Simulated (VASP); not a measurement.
# NiI3 (Pm-3m) in VASP: single point with LDA+U

Aim: the single point of NiI3 with LDA+U.

Everything below comes from runs of VASP 6.6.1. Logs are shortened: lines on timing, memory, paths and dates and some standing lists are left out, and cuts for length are marked.

### 1 The cell of the first run

It takes space group Pm-3m (No. 221, cubic). Conventional cell: a = 5.637 Å, b = 5.637 Å, c = 5.637 Å, α = 90.00°, β = 90.00°, γ = 90.00°. Ni (site symmetry m-3m) has 6 I at 2.82 Å within 3.7 Å. Within 3.7 Å of I (site symmetry 4/mmm) lie 2 Ni at 2.82 Å.

### 2 Single point, LDA+U, collinear spin, ferromagnetic start

INCAR reads:

```
PREC = Accurate ; ENCUT = 520
EDIFF = 1E-6 ; ISMEAR = 0
SIGMA = 0.05 ; LREAL = False
LASPH = True ; NELM = 150
ALGO = Normal ; ISIF = 2
LWAVE = False ; LCHARG = False
ISPIN = 2 ; MAGMOM = 3 0 0 0
LORBIT = 11 ; LMAXMIX = 4
LDAU = True ; LDAUTYPE = 2
LDAUL = 2 -1 ; LDAUU = 5 0
LDAUJ = 0 0 ; LDAUPRINT = 1
NBANDS = 28
```

KPOINTS reads:

```
regular mesh
0
Gamma
  4 4 4
```

POSCAR reads:

```
NiI3
1.0
    5.6370871700      0.0000000000      0.0000000000
    0.0000000000      5.6370871700      0.0000000000
    0.0000000000      0.0000000000      5.6370871700
Ni I
1 3
Direct
    0.0000000000      0.0000000000      0.0000000000
    0.5000000000      0.0000000000      0.0000000000
    0.0000000000      0.0000000000      0.5000000000
    0.0000000000      0.5000000000      0.0000000000
```

Potentials or basis: VASP PAW LDA potentials, release 64 (Ni, I).

Launch:

```bash
> cat potpaw_LDA.64/Ni/POTCAR potpaw_LDA.64/I/POTCAR > POTCAR
> mpirun -np 1 vasp_std > vasp.out
```

OUTCAR:

```text
PREC = Accurate
   ENCUT = 520
   EDIFF = 1E-6
   ISMEAR = 0
   LREAL = False
   LASPH = True
   NELM = 150
   ISIF = 2
   ISPIN = 2
   LORBIT = 11

 ion  position               nearest neighbor table
   1  0.000  0.000  0.000-   2 2.82   3 2.82   4 2.82   3 2.82   4 2.82   2 2.82
   2  0.500  0.000  0.000-   1 2.82   1 2.82
   3  0.000  0.000  0.500-   1 2.82   1 2.82
   4  0.000  0.500  0.000-   1 2.82   1 2.82

  LATTYP: Found a simple cubic cell.
 ALAT       =     5.6370871700

  Lattice vectors:

 A1 = (   5.6370871700,   0.0000000000,   0.0000000000)
 A2 = (   0.0000000000,   5.6370871700,   0.0000000000)
 A3 = (   0.0000000000,   0.0000000000,   5.6370871700)

Analysis of symmetry for initial positions (statically):
=====================================================================
 Subroutine PRICEL returns:
 Original cell was already a primitive cell.

 Routine SETGRP: Setting up the symmetry group for a
 simple cubic supercell.

 Subroutine GETGRP returns: Found 48 space group operations
 (whereof 48 operations were pure point group operations)
 out of a pool of 48 trial point group operations.

The static configuration has the point symmetry O_h .

Analysis of symmetry for dynamics (positions and initial velocities):
=====================================================================
 Subroutine PRICEL returns:
 Original cell was already a primitive cell.

 Routine SETGRP: Setting up the symmetry group for a
 simple cubic supercell.

 Subroutine GETGRP returns: Found 48 space group operations
 (whereof 48 operations were pure point group operations)
 out of a pool of 48 trial point group operations.

The dynamic configuration has the point symmetry O_h .

Analysis of structural, dynamic, and magnetic symmetry:
=====================================================================
 Subroutine PRICEL returns:
 Original cell was already a primitive cell.

 Routine SETGRP: Setting up the symmetry group for a
 simple cubic supercell.

 Subroutine GETGRP returns: Found 48 space group operations
 (whereof 48 operations were pure point group operations)
 out of a pool of 48 trial point group operations.

The overall configuration has the point symmetry O_h .

 Subroutine INISYM returns: Found 48 space group operations
 (whereof 48 operations are pure point group operations),
 and found     1 'primitive' translations

----------------------------------------------------------------------------------------

                                     Primitive cell

  volume of cell :     179.1283

  direct lattice vectors                    reciprocal lattice vectors
     5.637087170  0.000000000  0.000000000     0.177396583  0.000000000  0.000000000
     0.000000000  5.637087170  0.000000000     0.000000000  0.177396583  0.000000000
     0.000000000  0.000000000  5.637087170     0.000000000  0.000000000  0.177396583

  length of vectors
     5.637087170  5.637087170  5.637087170     0.177396583  0.177396583  0.177396583

  position of ions in fractional coordinates (direct lattice)
     0.000000000  0.000000000  0.000000000
     0.500000000  0.000000000  0.000000000
     0.000000000  0.000000000  0.500000000
     0.000000000  0.500000000  0.000000000

  ion indices of the primitive-cell ions
   primitive index   ion index
                 1           1
                 2           2
                 3           3
                 4           4

[... 69 lines left out ...]
   EMIN   =  10.00;   EMAX   =-10.00  energy-range for DOS
   EFERMI =   0.00;   METHOD = LEGACY
   ISMEAR =     0;   SIGMA  =   0.05  broadening in eV -4-tet -1-fermi 0-gaus
   EFERMI_NEDOS =   21; number of points for ismear=-14 and -15
   IALGO  =     38    algorithm
   IMIX   =      4    mixing-type and parameters
     AMIX     =   0.40;   BMIX     =  1.00
     AMIX_MAG =   1.60;   BMIX_MAG =  1.00
  volume/ion in A,a.u.               =      44.78       302.20
  Fermi-wavevector in a.u.,A,eV,Ry     =   0.912306  1.724009 11.324165  0.832303
  Thomas-Fermi vector in A             =   2.036687
   LORBIT       =     11    0 simple, 1 ext, 2 COOP (PROOUT), +10 PAW based schemes
 LDA+U is selected, type is set to LDAUTYPE =  2
   angular momentum for each species LDAUL =     2   -1
   U (eV)           for each species LDAUU =   5.0  0.0
   J (eV)           for each species LDAUJ =   0.0  0.0
   GGA     = CA    functional components
   LHFCALC =     F    Hartree Fock is set to
   AEXX    =    0.0000 exact exchange contribution
   IVDW    =     0    specifies the selected vdW correction
   LEPSILON=     F    determine dielectric tensor
   LRPA    =     F    only Hartree local field effects (RPA)
 spin polarized calculation
 Gauss-broadening in eV      SIGMA  =   0.05
  energy-cutoff  :      520.00
  volume of cell :      179.13
 maximum number of plane-waves:      4842
 NGX is ok and might be reduce to    42

atom =   1  type =  1  l = 2

 onsite density matrix

spin component  1

  0.9665  0.0000 -0.0000  0.0000 -0.0000
  0.0000  0.9665 -0.0000  0.0000 -0.0000
 -0.0000 -0.0000  0.9706 -0.0000 -0.0000
  0.0000  0.0000 -0.0000  0.9665  0.0000
 -0.0000 -0.0000 -0.0000  0.0000  0.9706

spin component  2

  0.9632  0.0000  0.0000  0.0000 -0.0000
  0.0000  0.9632 -0.0000  0.0000  0.0000
  0.0000 -0.0000  0.2661 -0.0000  0.0000
  0.0000  0.0000 -0.0000  0.9632 -0.0000
 -0.0000  0.0000  0.0000 -0.0000  0.2661

 occupancies and eigenvectors

  o =  0.2661  v =  0.0000  0.0000  0.0000  0.0000  0.0000  0.0000  0.0000 -1.0000  0.0000  0.0069      0.0000  0.0000  0.0000  0.0000  0.0000  0.0000  0.0000  0.0000  0.0000  0.0000
  o =  0.2661  v =  0.0000  0.0000  0.0000  0.0000  0.0000  0.0000 -0.0000  0.0069  0.0000  1.0000      0.0000  0.0000  0.0000  0.0000  0.0000  0.0000  0.0000  0.0000  0.0000  0.0000
  o =  0.9632  v =  0.0000  0.0000  0.0000  0.0000  0.0000  1.0000  0.0000  0.0000  0.0000  0.0000      0.0000  0.0000  0.0000  0.0000  0.0000  0.0000  0.0000  0.0000  0.0000  0.0000
  o =  0.9632  v =  0.0000  0.0000  0.0000  0.0000  0.0000  0.0000  0.1190  0.0000  0.9929 -0.0000      0.0000  0.0000  0.0000  0.0000  0.0000  0.0000  0.0000  0.0000  0.0000  0.0000
  o =  0.9632  v =  0.0000  0.0000  0.0000  0.0000  0.0000  0.0000  0.9929  0.0000 -0.1190  0.0000      0.0000  0.0000  0.0000  0.0000  0.0000  0.0000  0.0000  0.0000  0.0000  0.0000
  o =  0.9665  v =  1.0000  0.0000  0.0000  0.0000  0.0000  0.0000  0.0000  0.0000  0.0000  0.0000      0.0000  0.0000  0.0000  0.0000  0.0000  0.0000  0.0000  0.0000  0.0000  0.0000
  o =  0.9665  v =  0.0000 -0.9929  0.0000 -0.1192 -0.0000  0.0000  0.0000  0.0000  0.0000  0.0000      0.0000  0.0000  0.0000  0.0000  0.0000  0.0000  0.0000  0.0000  0.0000  0.0000
  o =  0.9665  v =  0.0000  0.1192 -0.0000 -0.9929 -0.0000  0.0000  0.0000  0.0000  0.0000  0.0000      0.0000  0.0000  0.0000  0.0000  0.0000  0.0000  0.0000  0.0000  0.0000  0.0000
  o =  0.9706  v =  0.0000  0.0000  0.0000  0.0000 -1.0000  0.0000  0.0000  0.0000  0.0000  0.0000      0.0000  0.0000  0.0000  0.0000  0.0000  0.0000  0.0000  0.0000  0.0000  0.0000
  o =  0.9706  v =  0.0000  0.0000  1.0000 -0.0000  0.0000  0.0000  0.0000  0.0000  0.0000  0.0000      0.0000  0.0000  0.0000  0.0000  0.0000  0.0000  0.0000  0.0000  0.0000  0.0000

 number of electron      30.9999995 magnetization       1.6501431

 Free energy of the ion-electron system (eV)
  ---------------------------------------------------
  ext. energy  EPLUGINS =         0.00000000
  ---------------------------------------------------
  free energy    TOTEN  =        -8.66964928 eV

  energy without entropy =       -8.65365458  energy(sigma->0) =       -8.66165193

 E-fermi :   0.5093     XC(G=0):  -7.5832

 val. band max:        0.5062563337   @ k =   0.2500   0.2500   0.2500
 cond. band min:       0.5279051288   @ k =   0.0000   0.0000   0.0000
 fundamental gap:      0.0216487951
 Fermi energy:         0.5092953949

 spin component 1

 k-point     1 :       0.0000    0.0000    0.0000
  band No.  band energies     occupation
      1     -11.6844      1.00000
      2     -10.7755      1.00000
      3     -10.7755      1.00000
      4      -4.6638      1.00000
      5      -4.6638      1.00000
      6      -4.0659      1.00000
[... 289 lines left out ...]
     26       9.6605      0.00000
     27       9.6605      0.00000
 Fermi energy:         0.5092953949

 spin component 2

 k-point     1 :       0.0000    0.0000    0.0000
  band No.  band energies     occupation
      1     -11.6409      1.00000
      2     -10.6802      1.00000
      3     -10.6802      1.00000
      4      -3.1183      1.00000
      5      -3.1183      1.00000
      6      -3.1182      1.00000
[... 289 lines left out ...]
     26       9.6803      0.00000
     27       9.6803      0.00000
 [bands above 27 left out]

------------------------ aborting loop because EDIFF is reached ----------------------------------------

  FORCE on cell =-STRESS in cart. coord.  units (eV):
  Direction    XX          YY          ZZ          XY          YZ          ZX
  --------------------------------------------------------------------------------------
  -------------------------------------------------------------------------------------
  Total       -4.4640053     -4.4640053     -4.4640053      0.0000000     -0.0000000      0.0000000
  in kB      -39.9274001    -39.9274001    -39.9274001      0.0000000     -0.0000000      0.0000000
  external PRESSURE =     -39.9274001 kB  Pullay stress =       0.0000000 kB

 VOLUME and BASIS-vectors are now :
 -----------------------------------------------------------------------------
  energy-cutoff  :      520.00
  volume of cell :      179.13
      direct lattice vectors                 reciprocal lattice vectors
     5.637087170  0.000000000  0.000000000     0.177396583  0.000000000  0.000000000
     0.000000000  5.637087170  0.000000000     0.000000000  0.177396583  0.000000000
     0.000000000  0.000000000  5.637087170     0.000000000  0.000000000  0.177396583

 POSITION                                       TOTAL-FORCE (eV/Angst)
 -----------------------------------------------------------------------------------
      0.00000      0.00000      0.00000         0.000000      0.000000      0.000000
      2.81854      0.00000      0.00000         0.000000      0.000000      0.000000
      0.00000      0.00000      2.81854         0.000000      0.000000      0.000000
      0.00000      2.81854      0.00000         0.000000      0.000000      0.000000
 -----------------------------------------------------------------------------------
    total drift:                                0.000000     -0.000000     -0.000000

  FREE ENERGIE OF THE ION-ELECTRON SYSTEM (eV)
  ---------------------------------------------------
  free  energy   TOTEN  =        -8.6696492762 eV

  energy  without entropy=       -8.6536545758  energy(sigma->0) =       -8.66165193

 total charge

# of ion       s       p       d       tot
------------------------------------------
    1        0.322   0.255   8.242   8.819
    2        1.522   2.692   0.011   4.226
    3        1.522   2.692   0.011   4.226
    4        1.522   2.692   0.011   4.226
--------------------------------------------------
tot          4.889   8.332   8.276  21.497

 magnetization (x)

# of ion       s       p       d       tot
------------------------------------------
    1        0.024   0.021   1.420   1.465
    2        0.005   0.031   0.002   0.038
    3        0.005   0.031   0.002   0.038
    4        0.005   0.031   0.002   0.038
--------------------------------------------------
tot          0.040   0.114   1.425   1.578
```

Wall time 93 s (1 thread of Intel Xeon 6975P-C (Granite Rapids), shared host); peak memory 0.26 GiB.

What came out:

* Free energy: -8.6696 eV
* Pressure: -4.0 GPa
* Net moment: 1.65 μB per cell
* Site moments: Ni +1.47; I +0.04 μB
* Valence electrons inside the program's atomic spheres: Ni 8.82; I 4.23

Eigenvalues of the final occupation matrices:
```csv
site,spin,trace,eigenvalues
site 1 d,1,4.84,0.97 0.97 0.97 0.97 0.97
site 1 d,2,3.42,0.27 0.27 0.96 0.96 0.96
```

Caveat: the cell stands under tension; spin-orbit coupling is left out, which moves the levels of the heavy elements. The state reached can hang on the start; a lower one may exist.
